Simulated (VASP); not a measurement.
# Nb (I4/mmm) in VASP: notebook

Runs on Nb. Level: r2SCAN. Tasks: single point.

All numbers are computed with VASP 6.6.1; they aren't measurements. Logs are shortened: lines on timing, memory, paths and dates and some standing lists are left out, and cuts for length are marked.

## 1. The cell of the first run

Symmetry: I4/mmm, No. 139, tetragonal system. The conventional cell has a = 3.249 Å, b = 3.249 Å, c = 3.584 Å, α = 90.00°, β = 90.00°, γ = 90.00°. Within 3.8 Å of Nb (site symmetry 4/mmm) lie 14 Nb at 2.91 to 3.58 Å.

## 2. Single point, r2SCAN

File POSCAR:

```
Nb
1.0
    0.0000000000      2.2976233569      1.7921462184
    2.2976233569      0.0000000000      1.7921462184
    2.2976233569      2.2976233569      0.0000000000
Nb
1
Direct
    0.0000000000      0.0000000000      0.0000000000
```

File INCAR.step1:

```
PREC = Accurate
ENCUT = 520
ISMEAR = 0
SIGMA = 0.15
LREAL = False
LASPH = True
NELM = 100
NBANDS = 12
GGA = PE
ALGO = Normal
EDIFF = 1E-4
LWAVE = True
LCHARG = False
```

File INCAR.step2:

```
PREC = Accurate
ENCUT = 520
EDIFF = 1E-7
ISMEAR = 0
SIGMA = 0.15
LREAL = False
LASPH = True
NELM = 100
ALGO = Normal
ISIF = 2
LWAVE = False
LCHARG = False
METAGGA = R2SCAN
LMIXTAU = True
NBANDS = 12
ISTART = 1
```

File KPOINTS:

```
Automatic mesh
0
Gamma
  22 22 22
```

Potentials or basis: VASP PAW PBE potentials, release 64 (Nb_sv).

Run with:

```bash
$ cat potpaw_PBE.64/Nb_sv/POTCAR > POTCAR
$ cp INCAR.step1 INCAR
$ mpirun -np 1 vasp_std > vasp.out
$ cp INCAR.step2 INCAR
$ mpirun -np 1 vasp_std > vasp.out
```

OUTCAR:

```text
PREC = Accurate
   ENCUT = 520
   EDIFF = 1E-7
   ISMEAR = 0
   LREAL = False
   LASPH = True
   NELM = 100
   ISIF = 2
   METAGGA = R2SCAN
   ISTART = 1

 ion  position               nearest neighbor table
   1  0.000  0.000  0.000-

  LATTYP: Found a body centered tetragonal cell.
 ALAT       =     3.2493301126
 C/A-ratio  =     1.1030865787

  Lattice vectors:

 A1 = (   0.0000000000,  -2.2976233569,  -1.7921462184)
 A2 = (   0.0000000000,   2.2976233569,  -1.7921462184)
 A3 = (   2.2976233569,   0.0000000000,   1.7921462184)

Analysis of symmetry for initial positions (statically):
=====================================================================
 Subroutine PRICEL returns:
 Original cell was already a primitive cell.

 Routine SETGRP: Setting up the symmetry group for a
 body centered tetragonal supercell.

 Subroutine GETGRP returns: Found 16 space group operations
 (whereof 16 operations were pure point group operations)
 out of a pool of 16 trial point group operations.

The static configuration has the point symmetry D_4h.

Analysis of symmetry for dynamics (positions and initial velocities):
=====================================================================
 Subroutine PRICEL returns:
 Original cell was already a primitive cell.

 Routine SETGRP: Setting up the symmetry group for a
 body centered tetragonal supercell.

 Subroutine GETGRP returns: Found 16 space group operations
 (whereof 16 operations were pure point group operations)
 out of a pool of 16 trial point group operations.

The dynamic configuration has the point symmetry D_4h.

 Subroutine INISYM returns: Found 16 space group operations
 (whereof 16 operations are pure point group operations),
 and found     1 'primitive' translations

----------------------------------------------------------------------------------------

                                     Primitive cell

  volume of cell :      18.9217

  direct lattice vectors                    reciprocal lattice vectors
     0.000000000  2.297623357  1.792146218    -0.217616172  0.217616172  0.278995093
     2.297623357  0.000000000  1.792146218     0.217616172 -0.217616172  0.278995093
     2.297623357  2.297623357  0.000000000     0.217616172  0.217616172 -0.278995093

  length of vectors
     2.913908228  2.913908228  3.249330113     0.415393619  0.415393619  0.415393619

  position of ions in fractional coordinates (direct lattice)
     0.000000000  0.000000000  0.000000000

  ion indices of the primitive-cell ions
   primitive index   ion index
                 1           1

----------------------------------------------------------------------------------------

 KPOINTS: Automatic mesh

Automatic generation of k-mesh.
 Grid dimensions read from file:
 generate k-points for:   22   22   22

 Generating k-lattice:

  Cartesian coordinates                     Fractional coordinates (reciprocal lattice)
    -0.009891644  0.009891644  0.012681595     0.045454545 -0.000000000  0.000000000
     0.009891644 -0.009891644  0.012681595    -0.000000000  0.045454545  0.000000000
     0.009891644  0.009891644 -0.012681595     0.000000000  0.000000000  0.045454545

  Length of vectors
     0.018881528  0.018881528  0.018881528

  Shift w.r.t. Gamma in fractional coordinates (k-lattice)
     0.000000000  0.000000000  0.000000000

 Subroutine IBZKPT returns following result:
 ===========================================

 Found    834 irreducible k-points:

 Following reciprocal coordinates:
            Coordinates               Weight
  0.000000  0.000000  0.000000      1.000000
  0.045455 -0.000000  0.000000      8.000000
  0.090909 -0.000000  0.000000      8.000000
  0.136364 -0.000000  0.000000      8.000000
  0.181818  0.000000  0.000000      8.000000
  0.227273 -0.000000  0.000000      8.000000
[... 16 lines left out ...]
  0.500000  0.045455  0.000000      8.000000
 -0.454545  0.045455  0.000000      8.000000
 [... further k-points ...]
   k-points           NKPTS =    834   k-points in BZ     NKDIM =    834   number of bands    NBANDS=     12
   number of dos      NEDOS =    301   number of ions     NIONS =      1
   total plane-waves  NPLWV =  13824
   dimension x,y,z NGX =    24 NGY =   24 NGZ =   24
   dimension x,y,z NGXF=    48 NGYF=   48 NGZF=   48
   ions per type =               1
   NGX,Y,Z   is equivalent  to a cutoff of  13.69, 13.69, 12.28 a.u.
   NGXF,Y,Z  is equivalent  to a cutoff of  27.39, 27.39, 24.56 a.u.
 SYSTEM =  unknown system
   PREC   = accura    normal or accurate (medium, high low for compatibility)
   ISTART =      1    job   : 0-new  1-cont  2-samecut
   ICHARG =      0    charge: 1-file 2-atom 10-const
   ISPIN  =      1    spin polarized calculation?
   LNONCOLLINEAR =      F non collinear calculations
   LSORBIT =      F    spin-orbit coupling
   LASPH  =      T    aspherical Exc in radial PAW
   ENCUT  =  520.0 eV  38.22 Ry    6.18 a.u.   5.42  5.42  6.04*2*pi/ulx,y,z
   NELM   =    100;   NELMIN=  2; NELMDL=  0     # of ELM steps
   EDIFF  = 0.1E-06   stopping-criterion for ELM
   LREAL  =      F    real-space projection
   EDIFFG = 0.1E-05   stopping-criterion for IOM
   NSW    =      0    number of steps for IOM
   IBRION =     -1    ionic relax: 0-MD 1-quasi-New 2-CG
   NFREE  =      0    steps in history (QN), initial steepest desc. (CG)
   ISIF   =      2    stress and relaxation
   ISYM   =      2    0-nonsym 1-usesym 2-fastsym
   POTIM  = 0.5000    time-step for ionic-motion
   TEBEG  =    0.0;   TEEND  =   0.0 temperature during run
   PSTRESS=    0.0 pullay stress
   NELECT =      13.0000    total number of electrons
   NUPDOWN=      -1.0000    fix difference up-down
   EMIN   =  10.00;   EMAX   =-10.00  energy-range for DOS
   EFERMI =   0.00;   METHOD = LEGACY
   ISMEAR =     0;   SIGMA  =   0.15  broadening in eV -4-tet -1-fermi 0-gaus
   EFERMI_NEDOS =   21; number of points for ismear=-14 and -15
   IALGO  =     38    algorithm
   IMIX   =      4    mixing-type and parameters
     AMIX     =   0.40;   BMIX     =  1.00
     AMIX_MAG =   1.60;   BMIX_MAG =  1.00
  volume/ion in A,a.u.               =      18.92       127.69
  Fermi-wavevector in a.u.,A,eV,Ry     =   1.444560  2.729823 28.392005  2.086754
  Thomas-Fermi vector in A             =   2.562841
   LORBIT       =      0    0 simple, 1 ext, 2 COOP (PROOUT), +10 PAW based schemes
   METAGGA = R2SCAN    functional components
   LHFCALC =     F    Hartree Fock is set to
   AEXX    =    0.0000 exact exchange contribution
   IVDW    =     0    specifies the selected vdW correction
   LEPSILON=     F    determine dielectric tensor
   LRPA    =     F    only Hartree local field effects (RPA)
 non-spin polarized calculation
 Gauss-broadening in eV      SIGMA  =   0.15
  energy-cutoff  :      520.00
  volume of cell :       18.92
 maximum number of plane-waves:       524
 NGX is ok and might be reduce to    24

 number of electron      13.0000001 magnetization

 Free energy of the ion-electron system (eV)
  ---------------------------------------------------
  ext. energy  EPLUGINS =         0.00000000
  ---------------------------------------------------
  free energy    TOTEN  =       -24.78826200 eV

  energy without entropy =      -24.77178394  energy(sigma->0) =      -24.78002297

 E-fermi :  10.5120     XC(G=0): -13.3400

 val. band max:       10.5081310356   @ k =   0.2727   0.0455   0.2273
 cond. band min:      10.5143889105   @ k =  -0.3636   0.2273   0.0909
 fundamental gap:      0.0062578749
 Fermi energy:        10.5119513202

 k-point     1 :       0.0000    0.0000    0.0000
  band No.  band energies     occupation
      1     -45.7610      2.00000
      2     -20.4046      2.00000
      3     -20.4046      2.00000
      4     -20.4012      2.00000
      5       4.2650      2.00000
      6      10.6525      0.18500
      7      10.6525      0.18500
      8      11.6967      0.00000
      9      13.1095      0.00000
     10      14.4414      0.00000
     11      24.1592      0.00000
     12      25.8911      0.00000

 k-point     2 :       0.0455   -0.0000    0.0000
  band No.  band energies     occupation
      1     -45.7568      2.00000
      2     -20.4303      2.00000
      3     -20.4118      2.00000
      4     -20.4027      2.00000
      5       4.3480      2.00000
      6      10.6442      0.21247
      7      10.6754      0.12321
      8      11.7011      0.00000
      9      13.0630      0.00000
     10      14.4037      0.00000
     11      24.3112      0.00000
     12      25.9675      0.00000

 k-point     3 :       0.0909   -0.0000    0.0000
  band No.  band energies     occupation
      1     -45.7443      2.00000
      2     -20.5091      2.00000
      3     -20.4328      2.00000
      4     -20.4031      2.00000
      5       4.5901      2.00000
      6      10.6088      0.36144
      7      10.7028      0.07200
      8      11.7611      0.00000
      9      12.9488      0.00000
     10      14.3116      0.00000
     11      24.7091      0.00000
     12      26.1539      0.00000
[... 286 lines left out ...]
 k-point    23 :       0.5000    0.0455    0.0000
  band No.  band energies     occupation
      1     -45.5427      2.00000
      2     -21.6471      2.00000
      3     -20.7586      2.00000
      4     -20.4263      2.00000
      5       6.8602      2.00000
      6       9.4236      2.00000
      7      11.8904      0.00000
      8      13.0025      0.00000
      9      15.0067      0.00000
     10      16.5427      0.00000
     11      22.0800      0.00000
     12      22.8781      0.00000

 k-point    24 :      -0.4545    0.0455    0.0000
  band No.  band energies     occupation
      1     -45.5464      2.00000
      2     -21.6275      2.00000
      3     -20.7510      2.00000
      4     -20.4292      2.00000
      5       6.8745      2.00000
      6       9.4450      2.00000
      7      11.7129      0.00000
      8      13.0597      0.00000
      9      15.0003      0.00000
     10      16.3321      0.00000
     11      22.2614      0.00000
     12      22.9267      0.00000

 [... further k-points ...]
[... 5 lines left out ...]
  --------------------------------------------------------------------------------------
  -------------------------------------------------------------------------------------
  Total       -0.4566054     -0.4566054     -1.6703906      0.0000000      0.0000000     -0.0000000
  in kB      -38.6625529    -38.6625529   -141.4384552      0.0000000      0.0000000     -0.0000000
  external PRESSURE =     -72.9211870 kB  Pullay stress =       0.0000000 kB

 VOLUME and BASIS-vectors are now :
 -----------------------------------------------------------------------------
  energy-cutoff  :      520.00
  volume of cell :       18.92
      direct lattice vectors                 reciprocal lattice vectors
     0.000000000  2.297623357  1.792146218    -0.217616172  0.217616172  0.278995093
     2.297623357  0.000000000  1.792146218     0.217616172 -0.217616172  0.278995093
     2.297623357  2.297623357  0.000000000     0.217616172  0.217616172 -0.278995093

 POSITION                                       TOTAL-FORCE (eV/Angst)
 -----------------------------------------------------------------------------------
      0.00000      0.00000      0.00000        -0.000000     -0.000000      0.000000
 -----------------------------------------------------------------------------------
    total drift:                                0.000000     -0.000000      0.000000

  FREE ENERGIE OF THE ION-ELECTRON SYSTEM (eV)
  ---------------------------------------------------
  free  energy   TOTEN  =       -24.7882619995 eV

  energy  without entropy=      -24.7717839353  energy(sigma->0) =      -24.78002297
```

It took 13 min on 1 thread of Intel Xeon 8259CL, shared host; peak memory 0.3 GiB.

Results:

| Item | Value |
| --- | --- |
| Free energy | -24.7883 eV |
| Pressure | -7.3 GPa |
| Band gap on the k mesh | zero (an odd number of electrons rules out a gap without spin polarisation) |

Stress tensor (GPa, compression positive):
```
 -3.87   0.00   0.00
  0.00  -3.87   0.00
  0.00   0.00 -14.14
```

Caveat: the stress differs along the axes, from -14 to -4 GPa; the PAW data sets were made with another functional, which shifts forces and pressure a little.

## 3. Single point, r2SCAN

File POSCAR:

```
Nb
1.0
    0.0000000000      1.9378905918      2.5192577693
    1.9378905918      0.0000000000      2.5192577693
    1.9378905918      1.9378905918      0.0000000000
Nb
1
Direct
    0.0000000000      0.0000000000      0.0000000000
```

File INCAR.step1:

```
SYSTEM = Nb
ALGO = Normal
EDIFF = 1E-4
ENCUT = 520
GGA = PE
ISMEAR = 0
LASPH = .True.
LCHARG = .False.
LREAL = .False.
LWAVE = .True.
NBANDS = 12
NELM = 80
PREC = Accurate
SIGMA = 0.15
```

File INCAR.step2:

```
SYSTEM = Nb
ALGO = Normal
EDIFF = 1E-6
ENCUT = 520
ISIF = 2
ISMEAR = 0
ISTART = 1
LASPH = .True.
LCHARG = .True.
LELF = .True.
LMIXTAU = .True.
LREAL = .False.
LVHAR = .True.
LWAVE = .False.
METAGGA = R2SCAN
NBANDS = 12
NELM = 80
PREC = Accurate
SIGMA = 0.15
```

File KPOINTS:

```
k-points
0
Gamma
  22 22 22
  0 0 0
```

Potentials or basis: VASP PAW PBE potentials, release 64 (Nb_sv).

Run with:

```bash
$ cat potpaw_PBE.64/Nb_sv/POTCAR > POTCAR
$ cp INCAR.step1 INCAR
$ mpirun -np 1 vasp_std > vasp.out
$ cp INCAR.step2 INCAR
$ mpirun -np 1 vasp_std > vasp.out
```

Wall time 11 min (1 thread of Intel Xeon 8259CL, shared host); peak memory 0.29 GiB.

The run converged. Its results:

| Property | Result |
| --- | --- |
| Free energy | -24.7028 eV |
| Pressure | -5.0 GPa |
| Band gap on the k mesh | zero (an odd number of electrons rules out a gap without spin polarisation) |

Stress tensor (GPa, compression positive):
```
-3.65  0.00  0.00
 0.00 -3.65  0.00
 0.00  0.00 -7.60
```

Levels at points of the mesh, in eV from the Fermi level:
| k point | band 4 | band 5 | band 6 | band 7 | band 8 | band 9 | band 10 | band 11 |
| --- | --- | --- | --- | --- | --- | --- | --- | --- |
| (0.00, 0.00, 0.00) | -30.88 | -6.31 | -1.66 | 0.33 | 1.99 | 1.99 | 5.22 | 13.49 |
| (0.50, 0.00, 0.00) | -30.83 | -3.76 | -1.14 | 1.66 | 1.94 | 4.68 | 5.24 | 11.68 |
| (0.50, 0.50, 0.00) | -31.03 | -3.92 | -3.14 | 0.97 | 5.41 | 5.41 | 5.82 | 10.37 |
| (0.50, 0.00, 0.50) | -31.35 | -4.07 | -2.88 | 3.51 | 4.21 | 5.62 | 7.44 | 9.58 |

Caveat: the cell stands under tension; the PAW data sets were made with another functional, which shifts forces and pressure a little.

## 4. Single point, r2SCAN

File POSCAR:

```
Nb
1.0
    0.0000000000      2.1746085735      2.0006398876
    2.1746085735      0.0000000000      2.0006398876
    2.1746085735      2.1746085735      0.0000000000
Nb
1
Direct
    0.0000000000      0.0000000000      0.0000000000
```

File INCAR.step1:

```
PREC = Accurate
ENCUT = 520
ISMEAR = 0
SIGMA = 0.15
LREAL = False
LASPH = True
NELM = 100
NBANDS = 12
GGA = PE
ALGO = Normal
EDIFF = 1E-4
LWAVE = True
LCHARG = False
```

File INCAR.step2:

```
PREC = Accurate
ENCUT = 520
EDIFF = 1E-7
ISMEAR = 0
SIGMA = 0.15
LREAL = False
LASPH = True
NELM = 100
ALGO = Normal
ISIF = 2
LWAVE = False
LCHARG = False
METAGGA = R2SCAN
LMIXTAU = True
NBANDS = 12
ISTART = 1
```

File KPOINTS:

```
regular mesh
0
Gamma
  22 22 22
```

Run with:

```bash
$ cat potpaw_PBE.64/Nb_sv/POTCAR > POTCAR
$ cp INCAR.step1 INCAR
$ mpirun -np 1 vasp_std > vasp.out
$ cp INCAR.step2 INCAR
$ mpirun -np 1 vasp_std > vasp.out
```

Wall time 15 min (1 thread of Intel Xeon 8259CL, shared host); peak memory 0.3 GiB.

It converged, with:

- Free energy: -24.5822 eV
- Pressure: -3.5 GPa
- Band gap on the k mesh: zero (an odd number of electrons rules out a gap without spin polarisation)

Stress tensor (GPa, compression positive):
```
  1.98   0.00   0.00
  0.00   1.98   0.00
  0.00   0.00 -14.56
```

Levels at points of the mesh, in eV from the Fermi level:
| k point | band 2 | band 3 | band 4 | band 5 | band 6 | band 7 | band 8 | band 9 | band 10 | band 11 |
| --- | --- | --- | --- | --- | --- | --- | --- | --- | --- | --- |
| (0.00, 0.00, 0.00) | -31.20 | -31.20 | -31.19 | -6.51 | -0.06 | -0.06 | 0.95 | 2.31 | 3.58 | 12.43 |
| (0.50, 0.00, 0.00) | -32.44 | -31.43 | -31.29 | -3.95 | -0.48 | 0.73 | 1.32 | 4.64 | 5.23 | 11.03 |
| (0.50, 0.50, 0.00) | -32.34 | -31.75 | -31.75 | -4.10 | -3.50 | 4.76 | 4.94 | 5.44 | 5.44 | 11.07 |
| (0.50, 0.00, 0.50) | -32.36 | -31.66 | -31.49 | -4.11 | -3.28 | 3.15 | 4.90 | 5.02 | 5.82 | 11.67 |

Caveat: the stress differs along the axes, from -15 to 2 GPa; the PAW data sets were made with another functional, which shifts forces and pressure a little.

## 5. Single point, r2SCAN

File POSCAR:

```
Nb
1.0
    0.0000000000      2.0488624825      2.2537487308
    2.0488624825      0.0000000000      2.2537487308
    2.0488624825      2.0488624825      0.0000000000
Nb
1
Direct
    0.0000000000      0.0000000000      0.0000000000
```

File INCAR.step1:

```
ALGO = Normal
EDIFF = 1E-4
ENCUT = 520
GGA = PE
ISMEAR = 0
LASPH = T
LCHARG = F
LREAL = F
LWAVE = T
NBANDS = 12
NELM = 100
PREC = Accurate
SIGMA = 0.15
```

File INCAR.step2:

```
ALGO = Normal
EDIFF = 1E-6
ENCUT = 520
ISIF = 2
ISMEAR = 0
ISTART = 1
LASPH = T
LCHARG = T
LELF = T
LMIXTAU = T
LREAL = F
LVHAR = T
LWAVE = F
METAGGA = R2SCAN
NBANDS = 12
NELM = 100
PREC = Accurate
SIGMA = 0.15
```

File KPOINTS:

```
k-points
0
Gamma
  22 22 22
```

Run with:

```bash
$ cat potpaw_PBE.64/Nb_sv/POTCAR > POTCAR
$ cp INCAR.step1 INCAR
$ mpirun -np 1 vasp_std > vasp.out
$ cp INCAR.step2 INCAR
$ mpirun -np 1 vasp_std > vasp.out
```

It took 11 min on 1 thread of Intel Xeon 8259CL, shared host; peak memory 0.3 GiB.

The run converged. Its results:

| Quantity | Value |
| --- | --- |
| Free energy | -24.5894 eV |
| Pressure | -3.6 GPa |
| Band gap on the k mesh | zero (an odd number of electrons rules out a gap without spin polarisation) |

Stress tensor (GPa, compression positive):
```
-8.63  0.00  0.00
 0.00 -8.63  0.00
 0.00  0.00  6.47
```

Levels at points of the mesh, in eV from the Fermi level:
| k point | band 3 | band 4 | band 5 | band 6 | band 7 | band 8 | band 9 | band 10 |
| --- | --- | --- | --- | --- | --- | --- | --- | --- |
| (0.00, 0.00, 0.00) | -31.17 | -31.17 | -6.51 | -0.58 | 0.71 | 0.71 | 2.07 | 3.81 |
| (0.50, 0.00, 0.00) | -31.45 | -31.25 | -3.95 | -0.53 | 0.76 | 1.32 | 4.68 | 5.17 |
| (0.50, 0.50, 0.00) | -31.49 | -31.49 | -4.11 | -3.33 | 2.51 | 5.15 | 5.42 | 5.42 |
| (0.50, 0.00, 0.50) | -31.82 | -31.60 | -4.12 | -3.38 | 4.27 | 4.78 | 4.83 | 6.03 |

Caveat: the stress differs along the axes, from -9 to 6 GPa; the PAW data sets were made with another functional, which shifts forces and pressure a little.

[end of part 1 of 2]
